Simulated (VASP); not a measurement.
# Ti in VASP: further runs

Runs on Ti. Level: PBE. Tasks: relaxation of the atoms.

Program: VASP 6.6.1. These are calculated values, not measurements. Logs are shortened: lines on timing, memory, paths and dates and some standing lists are left out, and cuts for length are marked.

**1. The cell of the first run**

The cell holds a slab with vacuum, 2 atoms: a = 2.908 Å, b = 2.908 Å, c = 18.374 Å, α = 90.00°, β = 90.00°, γ = 120.00°.

**2. Relaxation of the atoms, PBE**

Contents of INCAR:

```
PREC = Accurate
ENCUT = 450
EDIFF = 1E-7
ISMEAR = -1
SIGMA = 0.05
LREAL = False
LASPH = True
NELM = 120
ALGO = Normal
ISIF = 2
LWAVE = False
LCHARG = False
LDIPOL = True
IDIPOL = 3
DIPOL = 0.5 0.5 0.500
GGA = PE
IBRION = 2
NSW = 60
EDIFFG = -0.01
GGA_COMPAT = False
NELMIN = 4
NELMDL = -8
```

Contents of KPOINTS:

```
regular mesh
0
Gamma
  14 14 1
```

Contents of POSCAR:

```
Ti
1.0
    2.9079438475      0.0000000000      0.0000000000
   -1.4539719237      2.5183532447      0.0000000000
    0.0000000000      0.0000000000     18.3743000000
Ti
2
Direct
    0.8333333330      0.1666666670      0.4353900226
    0.1666666670      0.8333333330      0.5646099774
```

Potentials or basis: VASP PAW PBE potentials, release 64 (Ti_sv).

On the command line:

```bash
cat potpaw_PBE.64/Ti_sv/POTCAR > POTCAR
mpirun -np 1 vasp_std > vasp.out
```

OUTCAR:

```text
PREC = Accurate
   ENCUT = 450
   EDIFF = 1E-7
   ISMEAR = -1
   LREAL = False
   LASPH = True
   NELM = 120
   ISIF = 2
   GGA = PE
   IBRION = 2
   NSW = 60
   EDIFFG = -0.01
   NELMIN = 4
   NELMDL = -8

 ion  position               nearest neighbor table
   1  0.833  0.167  0.435-   2 2.91   2 2.91   2 2.91
   2  0.167  0.833  0.565-   1 2.91   1 2.91   1 2.91

  LATTYP: Found a hexagonal cell.
 ALAT       =     2.9079438475
 C/A-ratio  =     6.3186570868

  Lattice vectors:

 A1 = (   2.9079438475,   0.0000000000,   0.0000000000)
 A2 = (  -1.4539719237,   2.5183532447,   0.0000000000)
 A3 = (   0.0000000000,   0.0000000000,  18.3743000000)

Analysis of symmetry for initial positions (statically):
=====================================================================
 Subroutine PRICEL returns:
 Original cell was already a primitive cell.

 Routine SETGRP: Setting up the symmetry group for a
 hexagonal supercell.

 Subroutine GETGRP returns: Found 12 space group operations
 (whereof  4 operations were pure point group operations)
 out of a pool of 24 trial point group operations.

The static configuration has the point symmetry C_2h.
 The point group associated with its full space group is D_3d.

Analysis of symmetry for dynamics (positions and initial velocities):
=====================================================================
 Subroutine PRICEL returns:
 Original cell was already a primitive cell.

 Routine SETGRP: Setting up the symmetry group for a
 hexagonal supercell.

 Subroutine GETGRP returns: Found 12 space group operations
 (whereof  4 operations were pure point group operations)
 out of a pool of 24 trial point group operations.

The dynamic configuration has the point symmetry C_2h.
 The point group associated with its full space group is D_3d.

 Subroutine INISYM returns: Found 12 space group operations
 (whereof  4 operations are pure point group operations),
 and found     1 'primitive' translations

----------------------------------------------------------------------------------------

                                     Primitive cell

  volume of cell :     134.5592

  direct lattice vectors                    reciprocal lattice vectors
     2.907943847  0.000000000  0.000000000     0.343885595  0.198542441  0.000000000
    -1.453971924  2.518353245  0.000000000     0.000000000  0.397084882  0.000000000
     0.000000000  0.000000000 18.374300000     0.000000000  0.000000000  0.054423842

  length of vectors
     2.907943847  2.907943847 18.374300000     0.397084882  0.397084882  0.054423842

  position of ions in fractional coordinates (direct lattice)
     0.833333333  0.166666667  0.435390023
     0.166666667  0.833333333  0.564609977

  ion indices of the primitive-cell ions
   primitive index   ion index
                 1           1
                 2           2

----------------------------------------------------------------------------------------

 KPOINTS: regular mesh

Automatic generation of k-mesh.
 Grid dimensions read from file:
 generate k-points for:   14   14    1

 Generating k-lattice:

  Cartesian coordinates                     Fractional coordinates (reciprocal lattice)
     0.024563257  0.014181603  0.000000000     0.071428571 -0.000000000  0.000000000
     0.000000000  0.028363206  0.000000000     0.000000000  0.071428571  0.000000000
     0.000000000  0.000000000  0.054423842     0.000000000  0.000000000  1.000000000

  Length of vectors
     0.028363206  0.028363206  0.054423842

  Shift w.r.t. Gamma in fractional coordinates (k-lattice)
     0.000000000  0.000000000  0.000000000

 Subroutine IBZKPT returns following result:
 ===========================================

 Found     24 irreducible k-points:

 Following reciprocal coordinates:
            Coordinates               Weight
  0.000000  0.000000  0.000000      1.000000
  0.071429  0.000000  0.000000      6.000000
  0.142857  0.000000  0.000000      6.000000
  0.214286 -0.000000  0.000000      6.000000
  0.285714  0.000000  0.000000      6.000000
  0.357143  0.000000  0.000000      6.000000
[... 16 lines left out ...]
  0.285714  0.285714  0.000000      6.000000
  0.357143  0.285714  0.000000      6.000000
   k-points           NKPTS =     24   k-points in BZ     NKDIM =     24   number of bands    NBANDS=     16
   number of dos      NEDOS =    301   number of ions     NIONS =      2
   total plane-waves  NPLWV =  51200
   dimension x,y,z NGX =    20 NGY =   20 NGZ =  128
   dimension x,y,z NGXF=    40 NGYF=   40 NGZF=  256
   ions per type =               2
   NGX,Y,Z   is equivalent  to a cutoff of  11.43, 11.43, 11.58 a.u.
   NGXF,Y,Z  is equivalent  to a cutoff of  22.87, 22.87, 23.16 a.u.
 SYSTEM =  unknown system
   PREC   = accura    normal or accurate (medium, high low for compatibility)
   ISTART =      0    job   : 0-new  1-cont  2-samecut
   ICHARG =      2    charge: 1-file 2-atom 10-const
   ISPIN  =      1    spin polarized calculation?
   LNONCOLLINEAR =      F non collinear calculations
   LSORBIT =      F    spin-orbit coupling
   LASPH  =      T    aspherical Exc in radial PAW
   ENCUT  =  450.0 eV  33.07 Ry    5.75 a.u.   5.03  5.03 31.78*2*pi/ulx,y,z
   NELM   =    120;   NELMIN=  4; NELMDL= -8     # of ELM steps
   EDIFF  = 0.1E-06   stopping-criterion for ELM
   LREAL  =      F    real-space projection
   EDIFFG = -.1E-01   stopping-criterion for IOM
   NSW    =     60    number of steps for IOM
   IBRION =      2    ionic relax: 0-MD 1-quasi-New 2-CG
   NFREE  =      1    steps in history (QN), initial steepest desc. (CG)
   ISIF   =      2    stress and relaxation
   ISYM   =      2    0-nonsym 1-usesym 2-fastsym
   POTIM  = 0.5000    time-step for ionic-motion
   TEBEG  =    0.0;   TEEND  =   0.0 temperature during run
   PSTRESS=    0.0 pullay stress
   NELECT =      24.0000    total number of electrons
   NUPDOWN=      -1.0000    fix difference up-down
   EMIN   =  10.00;   EMAX   =-10.00  energy-range for DOS
   EFERMI =   0.00;   METHOD = LEGACY
   ISMEAR =    -1;   SIGMA  =   0.05  broadening in eV -4-tet -1-fermi 0-gaus
   EFERMI_NEDOS =   21; number of points for ismear=-14 and -15
   IALGO  =     38    algorithm
   IMIX   =      4    mixing-type and parameters
     AMIX     =   0.40;   BMIX     =  1.00
     AMIX_MAG =   1.60;   BMIX_MAG =  1.00
  volume/ion in A,a.u.               =      67.28       454.03
  Fermi-wavevector in a.u.,A,eV,Ry     =   0.921526  1.741431 11.554197  0.849210
  Thomas-Fermi vector in A             =   2.046952
   LORBIT       =      0    0 simple, 1 ext, 2 COOP (PROOUT), +10 PAW based schemes
   GGA     = PE    functional components
   LHFCALC =     F    Hartree Fock is set to
   AEXX    =    0.0000 exact exchange contribution
   IVDW    =     0    specifies the selected vdW correction
   LEPSILON=     F    determine dielectric tensor
   LRPA    =     F    only Hartree local field effects (RPA)
 conjugate gradient relaxation of ions
 non-spin polarized calculation
  energy-cutoff  :      450.00
  volume of cell :      134.56
 maximum number of plane-waves:      2957
 NGX is ok and might be reduce to    20

--------------------------------------- Ionic step        1  -------------------------------------------

 number of electron      23.9999998 magnetization

 Free energy of the ion-electron system (eV)
  ---------------------------------------------------
  ext. energy  EPLUGINS =         0.00000000
  ---------------------------------------------------
  free energy    TOTEN  =       -13.78147023 eV

  energy without entropy =      -13.72992591  energy(sigma->0) =      -13.75569807

------------------------ aborting loop because EDIFF is reached ----------------------------------------

  FORCE on cell =-STRESS in cart. coord.  units (eV):
  Direction    XX          YY          ZZ          XY          YZ          ZX
  --------------------------------------------------------------------------------------
  -------------------------------------------------------------------------------------
  Total       -1.5436243     -1.5436243     -2.2132160     -0.0000000      0.0000000     -0.0000000
  in kB      -18.3797132    -18.3797132    -26.3524447     -0.0000000      0.0000000     -0.0000000
  external PRESSURE =     -21.0372904 kB  Pullay stress =       0.0000000 kB
[... 201 lines left out ...]
  energy  without entropy=      -13.9203341149  energy(sigma->0) =      -13.93829136

--------------------------------------- Ionic step        7  -------------------------------------------

 number of electron      23.9999998 magnetization

 dipolmoment           0.000000      0.000000      0.000000 electrons x Angstroem

 Free energy of the ion-electron system (eV)
  ---------------------------------------------------
  ext. energy  EPLUGINS =         0.00000000
  ---------------------------------------------------
  free energy    TOTEN  =       -13.95629590 eV

  energy without entropy =      -13.92000139  energy(sigma->0) =      -13.93814865

 E-fermi :  -0.8620     XC(G=0):  -3.9798

 val. band max:       -0.8641873547   @ k =   0.3571   0.1429   0.0000
 cond. band min:      -0.8259380734   @ k =   0.2857   0.0714   0.0000
 fundamental gap:      0.0382492814
 Fermi energy:        -0.8620112912

 k-point     1 :       0.0000    0.0000    0.0000
  band No.  band energies     occupation
      1     -57.7604      2.00000
      2     -57.5957      2.00000
      3     -34.3298      2.00000
      4     -33.7011      2.00000
      5     -33.6809      2.00000
      6     -33.6809      2.00000
[... 8 lines left out ...]
     15      -0.1396      0.00000
     16      -0.1396      0.00000
[... 422 lines left out ...]
      2     -57.5810      2.00000
      3     -34.1841      2.00000
      4     -34.1825      2.00000
      5     -34.0819      2.00000
      6     -33.8388      2.00000
[... 8 lines left out ...]
     15      -0.4086      0.00023
     16       1.6610      0.00000

------------------------ aborting loop because EDIFF is reached ----------------------------------------

 vacuum level on the upper side and lower side of the slab       (xc-potential included)        -0.156        -0.156

  FORCE on cell =-STRESS in cart. coord.  units (eV):
  Direction    XX          YY          ZZ          XY          YZ          ZX
  --------------------------------------------------------------------------------------
  -------------------------------------------------------------------------------------
  Total        0.2894483      0.2894483     -0.0841577      0.0000000      0.0000000     -0.0000000
  in kB        3.4464190      3.4464190     -1.0020538      0.0000000      0.0000000     -0.0000000
  external PRESSURE =       1.9635948 kB  Pullay stress =       0.0000000 kB

 VOLUME and BASIS-vectors are now :
 -----------------------------------------------------------------------------
  energy-cutoff  :      450.00
  volume of cell :      134.56
      direct lattice vectors                 reciprocal lattice vectors
     2.907943847  0.000000000  0.000000000     0.343885595  0.198542441  0.000000000
    -1.453971924  2.518353245  0.000000000     0.000000000  0.397084882  0.000000000
     0.000000000  0.000000000 18.374300000     0.000000000  0.000000000  0.054423842
[... 8 lines left out ...]
  FREE ENERGIE OF THE ION-ELECTRON SYSTEM (eV)
  ---------------------------------------------------
  free  energy   TOTEN  =       -13.9562958977 eV

  energy  without entropy=      -13.9200013924  energy(sigma->0) =      -13.93814865

 reached required accuracy - stopping structural energy minimisation

 vacuum level on the upper side and lower side of the slab         3.265         3.265
```

It took 2.4 min on 1 thread of Oxide Virtual Turin-like, shared host; peak memory 0.19 GiB.

Results:

```
Free energy                  : -13.9563 eV
Energy gained by relaxing    : 87.4 meV/atom
Ionic steps                  : 7
Largest force after relaxing : 0.003 eV/Å
Band gap on the k mesh       : zero (bands 12 and 13 overlap by 0.57 eV)
```

Forces in eV/Å, atoms in the order of the input:
```
Ti   0.000  0.000 -0.003
Ti   0.000  0.000  0.003
```

Step by step:
```tsv
step	energy change (eV)	largest force (eV/Å)	pressure (GPa)
1	0.0000	0.8941	-2.10
2	-0.0728	0.7801	-1.55
3	-0.1709	0.2242	0.53
4	-0.1735	0.1175	0.00
5	-0.1748	0.0116	0.17
6	-0.1748	0.0236	0.23
7	-0.1748	0.0035	0.20
```

Final structure:
```cif
data_structure
_symmetry_space_group_name_H-M 'P 1'
_symmetry_Int_Tables_number 1
_cell_length_a 2.9079
_cell_length_b 2.9079
_cell_length_c 18.3743
_cell_angle_alpha 90.000
_cell_angle_beta 90.000
_cell_angle_gamma 120.000
_cell_volume 134.56
loop_
_atom_site_label
_atom_site_type_symbol
_atom_site_fract_x
_atom_site_fract_y
_atom_site_fract_z
_atom_site_occupancy
Ti1 Ti 0.83333 0.16667 0.44382 1
Ti2 Ti 0.16667 0.83333 0.55618 1
```

Levels at points of the mesh, in eV from the Fermi level:
```tsv
k point	band 10	band 11	band 12	band 13	band 14	band 15
(0.00, 0.00, 0.00)	-3.33	-0.43	0.23	0.59	0.59	0.72
(0.50, 0.00, 0.00)	-2.08	-1.50	0.19	0.78	0.95	1.26
```

**3. Relaxation of the atoms, PBE**

Contents of INCAR:

```
SYSTEM = Ti
  ALGO = Normal
  DIPOL = 0.5 0.5 0.500
  EDIFF = 1E-7
  EDIFFG = -0.01
  ENCUT = 450
  GGA = PE
  GGA_COMPAT = .False.
  IBRION = 2
  IDIPOL = 3
  ISIF = 2
  ISMEAR = -1
  LASPH = .True.
  LCHARG = .False.
  LDIPOL = .True.
  LREAL = .False.
  LWAVE = .False.
  NELM = 120
  NELMDL = -8
  NELMIN = 4
  NSW = 32
  PREC = Accurate
  SIGMA = 0.05
```

Contents of KPOINTS:

```
k-points
0
Gamma
  14 14 1
  0 0 0
```

Contents of POSCAR:

```
Ti
1.0
    2.9079438475      0.0000000000      0.0000000000
   -1.4539719237      2.5183532447      0.0000000000
    0.0000000000      0.0000000000     18.3743000000
Ti
2
Direct
    0.8333333333      0.1666666667      0.4437080463
    0.1666666667      0.8333333333      0.5562919537
```

Potentials or basis: VASP PAW PBE potentials, release 64 (Ti_sv).

On the command line:

```bash
cat potpaw_PBE.64/Ti_sv/POTCAR > POTCAR
mpirun -np 1 vasp_std > vasp.out
```

OUTCAR:

```text
SYSTEM = Ti
   EDIFF = 1E-7
   EDIFFG = -0.01
   ENCUT = 450
   GGA = PE
   IBRION = 2
   ISIF = 2
   ISMEAR = -1
   LASPH = .True.
   LREAL = .False.
   NELM = 120
   NELMDL = -8
   NELMIN = 4
   NSW = 32
   PREC = Accurate

 ion  position               nearest neighbor table
   1  0.833  0.167  0.444-   2 2.66   2 2.66   2 2.66
   2  0.167  0.833  0.556-   1 2.66   1 2.66   1 2.66

  LATTYP: Found a hexagonal cell.
 ALAT       =     2.9079438475
 C/A-ratio  =     6.3186570868

  Lattice vectors:

 A1 = (   2.9079438475,   0.0000000000,   0.0000000000)
 A2 = (  -1.4539719237,   2.5183532447,   0.0000000000)
 A3 = (   0.0000000000,   0.0000000000,  18.3743000000)

Analysis of symmetry for initial positions (statically):
=====================================================================
 Subroutine PRICEL returns:
 Original cell was already a primitive cell.

 Routine SETGRP: Setting up the symmetry group for a
 hexagonal supercell.

[... 216 lines left out ...]
 E-fermi :  -0.8638     XC(G=0):  -3.9586

 val. band max:       -0.8655343128   @ k =   0.3571   0.1429   0.0000
 cond. band min:      -0.8283127140   @ k =   0.2857   0.0714   0.0000
 fundamental gap:      0.0372215988
 Fermi energy:        -0.8638202284

 k-point     1 :       0.0000    0.0000    0.0000
  band No.  band energies     occupation
      1     -57.7630      2.00000
      2     -57.5996      2.00000
      3     -34.3314      2.00000
      4     -33.7054      2.00000
      5     -33.6836      2.00000
      6     -33.6836      2.00000
[... 433 lines left out ...]
      3     -34.1859      2.00000
      4     -34.1842      2.00000
      5     -34.0841      2.00000
      6     -33.8428      2.00000
[... 8 lines left out ...]
     15      -0.4125      0.00024
     16       1.6548      0.00000

------------------------ aborting loop because EDIFF is reached ----------------------------------------

 vacuum level on the upper side and lower side of the slab       (xc-potential included)        -0.011        -0.011

  FORCE on cell =-STRESS in cart. coord.  units (eV):
  Direction    XX          YY          ZZ          XY          YZ          ZX
  --------------------------------------------------------------------------------------
  -------------------------------------------------------------------------------------
  Total        0.2767784      0.2767784     -0.1106844      0.0000000      0.0000000      0.0000000
  in kB        3.2955610      3.2955610     -1.3179034      0.0000000      0.0000000      0.0000000
  external PRESSURE =       1.7577395 kB  Pullay stress =       0.0000000 kB

 VOLUME and BASIS-vectors are now :
 -----------------------------------------------------------------------------
  energy-cutoff  :      450.00
  volume of cell :      134.56
      direct lattice vectors                 reciprocal lattice vectors
     2.907943847  0.000000000  0.000000000     0.343885595  0.198542441  0.000000000
    -1.453971924  2.518353245  0.000000000     0.000000000  0.397084882  0.000000000
     0.000000000  0.000000000 18.374300000     0.000000000  0.000000000  0.054423842

 POSITION                                       TOTAL-FORCE (eV/Angst)
 -----------------------------------------------------------------------------------
      2.18096      0.41973      8.15379        -0.000000      0.000000      0.009033
     -0.72699      2.09863     10.22051         0.000000      0.000000     -0.009033
 -----------------------------------------------------------------------------------
    total drift:                                0.000000      0.000000      0.000000

  FREE ENERGIE OF THE ION-ELECTRON SYSTEM (eV)
  ---------------------------------------------------
  free  energy   TOTEN  =       -13.9562898900 eV

  energy  without entropy=      -13.9197480509  energy(sigma->0) =      -13.93801897

 reached required accuracy - stopping structural energy minimisation

 vacuum level on the upper side and lower side of the slab         3.405         3.405
```

CONTCAR:

```text
Ti
   1.00000000000000
     2.9079438474999999    0.0000000000000000    0.0000000000000000
    -1.4539719236999999    2.5183532447000001    0.0000000000000000
     0.0000000000000000    0.0000000000000000   18.3743000000000016
  Ti
     2
Direct
     0.8333333332999970    0.1666666667000030    0.4437604873744017
     0.1666666667000030    0.8333333332999970    0.5562395126255982

  0.00000000E+00  0.00000000E+00  0.00000000E+00
  0.00000000E+00  0.00000000E+00  0.00000000E+00
```

Wall time 52 s (1 thread of Oxide Virtual Turin-like, shared host); peak memory 0.19 GiB.

What came out:

```
Free energy                  : -13.9563 eV
Energy gained by relaxing    : 0.0 meV/atom
Ionic steps                  : 2
Largest force after relaxing : 0.009 eV/Å
Band gap on the k mesh       : zero (bands 12 and 13 overlap by 0.57 eV)
```

Forces in eV/Å, atoms in the order of the input:
```
Ti   0.000  0.000  0.009
Ti   0.000  0.000 -0.009
```

Final structure:
```cif
data_structure
_symmetry_space_group_name_H-M 'P 1'
_symmetry_Int_Tables_number 1
_cell_length_a 2.9079
_cell_length_b 2.9079
_cell_length_c 18.3743
_cell_angle_alpha 90.000
_cell_angle_beta 90.000
_cell_angle_gamma 120.000
_cell_volume 134.56
loop_
_atom_site_label
_atom_site_type_symbol
_atom_site_fract_x
_atom_site_fract_y
_atom_site_fract_z
_atom_site_occupancy
Ti1 Ti 0.83333 0.16667 0.44376 1
Ti2 Ti 0.16667 0.83333 0.55624 1
```

The gap in the log of VASP goes by the Fermi energy; the results here count the filled bands.